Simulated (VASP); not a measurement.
# PdSO in VASP: settings compared

The runs below take PdSO through single point, with PBE, r2SCAN.

Everything below comes from runs of VASP 6.6.1. Logs are shortened: lines on timing, memory, paths and dates and some standing lists are left out, and cuts for length are marked.

## 1. The cell of the first run

The cell holds a slab with vacuum, 3 atoms: a = 3.290 Å, b = 3.290 Å, c = 29.164 Å, α = 90.00°, β = 90.00°, γ = 120.00°.

## 2. Single point, PBE

Input file INCAR:

```
SYSTEM = PdSO
PREC = Accurate
ENCUT = 520
EDIFF = 1E-6
ISMEAR = 0
SIGMA = 0.01
LREAL = .FALSE.
LASPH = .TRUE.
NELM = 60
ALGO = Normal
ISIF = 2
LWAVE = .FALSE.
LCHARG = .TRUE.
LDIPOL = .TRUE.
IDIPOL = 3
DIPOL = 0.5 0.5 0.309
GGA = PE
LELF = .TRUE.
LVHAR = .TRUE.
LVACPOTAV = .TRUE.
NBANDS = 18
```

Input file KPOINTS:

```
regular mesh
0
G
  12 12 1
  0 0 0
```

Input file POSCAR:

```
PdSO
1.0
    3.2895207350      0.0000000000      0.0000000000
   -1.6447603675      2.8488085228      0.0000000000
    0.0000000000      0.0000000000     29.1641312776
Pd O S
1 1 1
Direct
    0.0000000000      0.0000000000      0.3120426502
    0.3333333333      0.6666666667      0.3450121624
    0.6666666667      0.3333333333      0.2687399502
```

Potentials or basis: VASP PAW PBE potentials, release 64 (Pd, O, S).

The run is started by

```
> cat potpaw_PBE.64/Pd/POTCAR potpaw_PBE.64/O/POTCAR potpaw_PBE.64/S/POTCAR > POTCAR
> mpirun -np 1 vasp_std > vasp.out
```

OUTCAR:

```text
SYSTEM = PdSO
   PREC = Accurate
   ENCUT = 520
   EDIFF = 1E-6
   ISMEAR = 0
   LREAL = .FALSE.
   LASPH = .TRUE.
   NELM = 60
   ISIF = 2
   GGA = PE

 ion  position               nearest neighbor table
   1  0.000  0.000  0.312-   2 2.13   2 2.13   2 2.13   3 2.28   3 2.28   3 2.28
   2  0.333  0.667  0.345-   1 2.13   1 2.13   1 2.13
   3  0.667  0.333  0.269-   1 2.28   1 2.28   1 2.28

  LATTYP: Found a hexagonal cell.
 ALAT       =     3.2895207350
 C/A-ratio  =     8.8657690974

  Lattice vectors:

 A1 = (   3.2895207350,   0.0000000000,   0.0000000000)
 A2 = (  -1.6447603675,   2.8488085228,   0.0000000000)
 A3 = (   0.0000000000,   0.0000000000,  29.1641312776)

Analysis of symmetry for initial positions (statically):
=====================================================================
 Subroutine PRICEL returns:
 Original cell was already a primitive cell.

 Routine SETGRP: Setting up the symmetry group for a
 hexagonal supercell.

 Subroutine GETGRP returns: Found  6 space group operations
 (whereof  6 operations were pure point group operations)
 out of a pool of 24 trial point group operations.

The static configuration has the point symmetry C_3v.

Analysis of symmetry for dynamics (positions and initial velocities):
=====================================================================
 Subroutine PRICEL returns:
 Original cell was already a primitive cell.

 Routine SETGRP: Setting up the symmetry group for a
 hexagonal supercell.

 Subroutine GETGRP returns: Found  6 space group operations
 (whereof  6 operations were pure point group operations)
 out of a pool of 24 trial point group operations.

The dynamic configuration has the point symmetry C_3v.

 Subroutine INISYM returns: Found  6 space group operations
 (whereof  6 operations are pure point group operations),
 and found     1 'primitive' translations

----------------------------------------------------------------------------------------

                                     Primitive cell

  volume of cell :     273.3033

  direct lattice vectors                    reciprocal lattice vectors
     3.289520735  0.000000000  0.000000000     0.303995652  0.175511971  0.000000000
    -1.644760367  2.848808523  0.000000000     0.000000000  0.351023943  0.000000000
     0.000000000  0.000000000 29.164131278     0.000000000  0.000000000  0.034288695

  length of vectors
     3.289520735  3.289520735 29.164131278     0.351023943  0.351023943  0.034288695

  position of ions in fractional coordinates (direct lattice)
     0.000000000  0.000000000  0.312042650
     0.333333333  0.666666667  0.345012162
     0.666666667  0.333333333  0.268739950

  ion indices of the primitive-cell ions
   primitive index   ion index
                 1           1
                 2           2
                 3           3

----------------------------------------------------------------------------------------

 KPOINTS: regular mesh

Automatic generation of k-mesh.
 Grid dimensions read from file:
 generate k-points for:   12   12    1

 Generating k-lattice:

  Cartesian coordinates                     Fractional coordinates (reciprocal lattice)
     0.025332971  0.014625998  0.000000000     0.083333333 -0.000000000  0.000000000
     0.000000000  0.029251995  0.000000000     0.000000000  0.083333333  0.000000000
     0.000000000  0.000000000  0.034288695     0.000000000  0.000000000  1.000000000

  Length of vectors
     0.029251995  0.029251995  0.034288695

  Shift w.r.t. Gamma in fractional coordinates (k-lattice)
     0.000000000  0.000000000  0.000000000

 Subroutine IBZKPT returns following result:
 ===========================================

 Found     19 irreducible k-points:

 Following reciprocal coordinates:
            Coordinates               Weight
  0.000000  0.000000  0.000000      1.000000
  0.083333  0.000000  0.000000      6.000000
  0.166667  0.000000  0.000000      6.000000
  0.250000  0.000000  0.000000      6.000000
  0.333333  0.000000  0.000000      6.000000
  0.416667 -0.000000  0.000000      6.000000
[... 11 lines left out ...]
  0.333333  0.250000  0.000000     12.000000
  0.333333  0.333333  0.000000      2.000000
   k-points           NKPTS =     19   k-points in BZ     NKDIM =     19   number of bands    NBANDS=     18
   number of dos      NEDOS =    301   number of ions     NIONS =      3
   total plane-waves  NPLWV = 129024
   dimension x,y,z NGX =    24 NGY =   24 NGZ =  224
   dimension x,y,z NGXF=    48 NGYF=   48 NGZF=  448
   ions per type =               1   1   1
   NGX,Y,Z   is equivalent  to a cutoff of  12.13, 12.13, 12.77 a.u.
   NGXF,Y,Z  is equivalent  to a cutoff of  24.26, 24.26, 25.54 a.u.
 SYSTEM =  PdSO
   PREC   = accura    normal or accurate (medium, high low for compatibility)
   ISTART =      0    job   : 0-new  1-cont  2-samecut
   ICHARG =      2    charge: 1-file 2-atom 10-const
   ISPIN  =      1    spin polarized calculation?
   LNONCOLLINEAR =      F non collinear calculations
   LSORBIT =      F    spin-orbit coupling
   LASPH  =      T    aspherical Exc in radial PAW
   ENCUT  =  520.0 eV  38.22 Ry    6.18 a.u.   6.12  6.12 54.23*2*pi/ulx,y,z
   NELM   =     60;   NELMIN=  2; NELMDL= -5     # of ELM steps
   EDIFF  = 0.1E-05   stopping-criterion for ELM
   LREAL  =      F    real-space projection
   EDIFFG = 0.1E-04   stopping-criterion for IOM
   NSW    =      0    number of steps for IOM
   IBRION =     -1    ionic relax: 0-MD 1-quasi-New 2-CG
   NFREE  =      0    steps in history (QN), initial steepest desc. (CG)
   ISIF   =      2    stress and relaxation
   ISYM   =      2    0-nonsym 1-usesym 2-fastsym
   POTIM  = 0.5000    time-step for ionic-motion
   TEBEG  =    0.0;   TEEND  =   0.0 temperature during run
   PSTRESS=    0.0 pullay stress
   NELECT =      22.0000    total number of electrons
   NUPDOWN=      -1.0000    fix difference up-down
   EMIN   =  10.00;   EMAX   =-10.00  energy-range for DOS
   EFERMI =   0.00;   METHOD = LEGACY
   ISMEAR =     0;   SIGMA  =   0.01  broadening in eV -4-tet -1-fermi 0-gaus
   EFERMI_NEDOS =   21; number of points for ismear=-14 and -15
   IALGO  =     38    algorithm
   IMIX   =      4    mixing-type and parameters
     AMIX     =   0.40;   BMIX     =  1.00
     AMIX_MAG =   1.60;   BMIX_MAG =  1.00
  volume/ion in A,a.u.               =      91.10       614.78
  Fermi-wavevector in a.u.,A,eV,Ry     =   0.706861  1.335774  6.798186  0.499653
  Thomas-Fermi vector in A             =   1.792755
   LORBIT       =      0    0 simple, 1 ext, 2 COOP (PROOUT), +10 PAW based schemes
   GGA     = PE    functional components
   LHFCALC =     F    Hartree Fock is set to
   AEXX    =    0.0000 exact exchange contribution
   IVDW    =     0    specifies the selected vdW correction
   LEPSILON=     F    determine dielectric tensor
   LRPA    =     F    only Hartree local field effects (RPA)
 non-spin polarized calculation
 Gauss-broadening in eV      SIGMA  =   0.01
  energy-cutoff  :      520.00
  volume of cell :      273.30
 maximum number of plane-waves:      7414
   NGX = 13   NGY = 13   NGZ =109

 number of electron      21.9999998 magnetization

 dipolmoment           0.000000      0.000000      0.114218 electrons x Angstroem

 Free energy of the ion-electron system (eV)
  ---------------------------------------------------
  ext. energy  EPLUGINS =         0.00000000
  ---------------------------------------------------
  free energy    TOTEN  =       -14.81368566 eV

  energy without entropy =      -14.81368566  energy(sigma->0) =      -14.81368566

 E-fermi :  -4.8314     XC(G=0):  -2.1359

 val. band max:       -4.9108007908   @ k =   0.1667   0.0833   0.0000
 cond. band min:      -4.0808414480   @ k =   0.3333   0.3333   0.0000
 fundamental gap:      0.8299593428
 Fermi energy:        -4.8314007352

 k-point     1 :       0.0000    0.0000    0.0000
  band No.  band energies     occupation
      1     -21.9524      2.00000
      2     -18.3685      2.00000
      3     -10.5708      2.00000
      4     -10.5708      2.00000
      5     -10.2562      2.00000
      6      -7.8776      2.00000
[... 10 lines left out ...]
     17       2.1121      0.00000
     18       2.8869      0.00000

 k-point     2 :       0.0833    0.0000    0.0000
  band No.  band energies     occupation
      1     -21.9200      2.00000
      2     -18.3381      2.00000
      3     -10.6385      2.00000
      4     -10.5125      2.00000
      5     -10.0874      2.00000
      6      -8.0141      2.00000
[... 10 lines left out ...]
     17       2.2483      0.00000
     18       3.0183      0.00000

 k-point     3 :       0.1667    0.0000    0.0000
  band No.  band energies     occupation
      1     -21.8348      2.00000
      2     -18.2423      2.00000
      3     -10.6670      2.00000
      4     -10.3570      2.00000
      5      -9.7747      2.00000
      6      -8.4146      2.00000
[... 10 lines left out ...]
     17       2.6268      0.00000
     18       3.4036      0.00000

 k-point     4 :       0.2500    0.0000    0.0000
  band No.  band energies     occupation
      1     -21.7275      2.00000
      2     -18.0757      2.00000
      3     -10.5952      2.00000
      4     -10.1672      2.00000
      5      -9.5920      2.00000
      6      -8.8098      2.00000
[... 270 lines left out ...]
      4      -9.7365      2.00000
      5      -9.3501      2.00000
      6      -9.0684      2.00000
[... 10 lines left out ...]
     17       5.0608      0.00000
     18       5.1284      0.00000

 k-point    18 :       0.3333    0.2500    0.0000
  band No.  band energies     occupation
      1     -21.5249      2.00000
      2     -17.4656      2.00000
      3     -10.7851      2.00000
      4      -9.7663      2.00000
      5      -9.2782      2.00000
      6      -8.8215      2.00000
[... 10 lines left out ...]
     17       5.4781      0.00000
     18       5.8041      0.00000

 k-point    19 :       0.3333    0.3333    0.0000
  band No.  band energies     occupation
      1     -21.5158      2.00000
      2     -17.4218      2.00000
      3     -10.7377      2.00000
      4      -9.5712      2.00000
      5      -9.5124      2.00000
      6      -8.7570      2.00000
[... 10 lines left out ...]
     17       6.0876      0.00000
     18       6.5866      0.00000

------------------------ aborting loop because EDIFF is reached ----------------------------------------

  FORCE on cell =-STRESS in cart. coord.  units (eV):
  Direction    XX          YY          ZZ          XY          YZ          ZX
  --------------------------------------------------------------------------------------
  -------------------------------------------------------------------------------------
  Total        1.0847096      1.0847096      0.4277499      0.0000000     -0.0000000      0.0000000
  in kB        6.3588583      6.3588583      2.5075844      0.0000000     -0.0000000      0.0000000
  external PRESSURE =       5.0751003 kB  Pullay stress =       0.0000000 kB

 VOLUME and BASIS-vectors are now :
 -----------------------------------------------------------------------------
  energy-cutoff  :      520.00
  volume of cell :      273.30
      direct lattice vectors                 reciprocal lattice vectors
     3.289520735  0.000000000  0.000000000     0.303995652  0.175511971  0.000000000
    -1.644760367  2.848808523  0.000000000     0.000000000  0.351023943  0.000000000
     0.000000000  0.000000000 29.164131278     0.000000000  0.000000000  0.034288695

 POSITION                                       TOTAL-FORCE (eV/Angst)
 -----------------------------------------------------------------------------------
      0.00000      0.00000      9.10045         0.000000     -0.000000     -0.112665
     -0.00000      1.89921     10.06198        -0.000000      0.000000      0.271076
      1.64476      0.94960      7.83757        -0.000000     -0.000000     -0.158411
 -----------------------------------------------------------------------------------
    total drift:                                0.000000     -0.000000      0.000154

  FREE ENERGIE OF THE ION-ELECTRON SYSTEM (eV)
  ---------------------------------------------------
  free  energy   TOTEN  =       -14.8136856625 eV

  energy  without entropy=      -14.8136856625  energy(sigma->0) =      -14.81368566

 vacuum level on the upper side and lower side of the slab         3.035         0.831
```

Run time: 3.6 min. Hardware: 1 thread of AMD EPYC 7R13 (Zen 3), shared host; peak memory 0.36 GiB.

What came out:

- Free energy: -14.8137 eV
- Largest force: 0.271 eV/Å
- Band gap on the k mesh: 0.83 eV (least direct gap 1.35 eV)

Forces on the atoms (eV/Å):
```
Pd   0.000  0.000 -0.113
O    0.000  0.000  0.271
S    0.000  0.000 -0.158
```

Levels at points of the mesh, in eV from the valence-band top:
```tsv
k point	band 9	band 10	band 11	band 12	band 13	band 14
(0.00, 0.00, 0.00)	-0.56	-0.56	-0.29	2.77	2.77	5.10
(0.50, 0.00, 0.00)	-1.86	-1.68	-0.94	1.96	2.44	6.86
```

## 3. Single point, r2SCAN

POSCAR is that of step 2.

Input file INCAR.step1:

```
ALGO     = Normal         # electronic algorithm
DIPOL    = 0.5 0.5 0.309
EDIFF    = 1E-4           # SCF threshold, eV
ENCUT    = 520            # plane-wave cutoff, eV
GGA      = PE             # functional
IDIPOL   = 3            
ISMEAR   = 0              # smearing method
LASPH    = True           # aspherical terms in the spheres
LCHARG   = False          # write CHGCAR
LDIPOL   = True         
LREAL    = False          # projectors in reciprocal space
LWAVE    = True           # write WAVECAR
NBANDS   = 18             # bands
NELM     = 60             # most SCF steps
PREC     = Accurate       # precision mode
SIGMA    = 0.01           # smearing width, eV
```

Input file INCAR.step2:

```
ALGO     = Normal         # electronic algorithm
DIPOL    = 0.5 0.5 0.309
EDIFF    = 1E-6           # SCF threshold, eV
ENCUT    = 520            # plane-wave cutoff, eV
IDIPOL   = 3            
ISIF     = 2              # what is computed and relaxed
ISMEAR   = 0              # smearing method
ISTART   = 1            
LASPH    = True           # aspherical terms in the spheres
LCHARG   = False          # write CHGCAR
LDIPOL   = True         
LMIXTAU  = True         
LREAL    = False          # projectors in reciprocal space
LWAVE    = False          # write WAVECAR
METAGGA  = R2SCAN         # meta-GGA
NBANDS   = 18             # bands
NELM     = 60             # most SCF steps
PREC     = Accurate       # precision mode
SIGMA    = 0.01           # smearing width, eV
```

Input file KPOINTS:

```
k-points
0
Gamma
  12 12 1
```

Potentials or basis: VASP PAW PBE potentials, release 64 (Pd, O, S).

The run is started by

```
> cat potpaw_PBE.64/Pd/POTCAR potpaw_PBE.64/O/POTCAR potpaw_PBE.64/S/POTCAR > POTCAR
> cp INCAR.step1 INCAR
> mpirun -np 1 vasp_std > vasp.out
> cp INCAR.step2 INCAR
> mpirun -np 1 vasp_std > vasp.out
```

It took 8.1 min on 1 thread of AMD EPYC 7R13 (Zen 3), shared host; peak memory 0.42 GiB.

Results (log left out):

```yaml
Free_energy: -37.5594 eV
Largest_force: 0.031 eV/Å
Band_gap_on_the_k_mesh: 0.99 eV (least direct gap 1.55 eV)
```

Forces on the atoms (eV/Å):
```
Pd   0.000  0.000 -0.021
O    0.000  0.000  0.031
S    0.000  0.000 -0.010
```

Levels at points of the mesh, in eV from the valence-band top:
```tsv
k point	band 9	band 10	band 11	band 12	band 13	band 14
(0.00, 0.00, 0.00)	-0.54	-0.54	-0.29	2.98	2.98	5.81
(0.50, 0.00, 0.00)	-1.90	-1.78	-0.94	2.15	2.65	7.44
```

Caveat: the PAW data sets were made with another functional, which shifts forces and pressure a little.
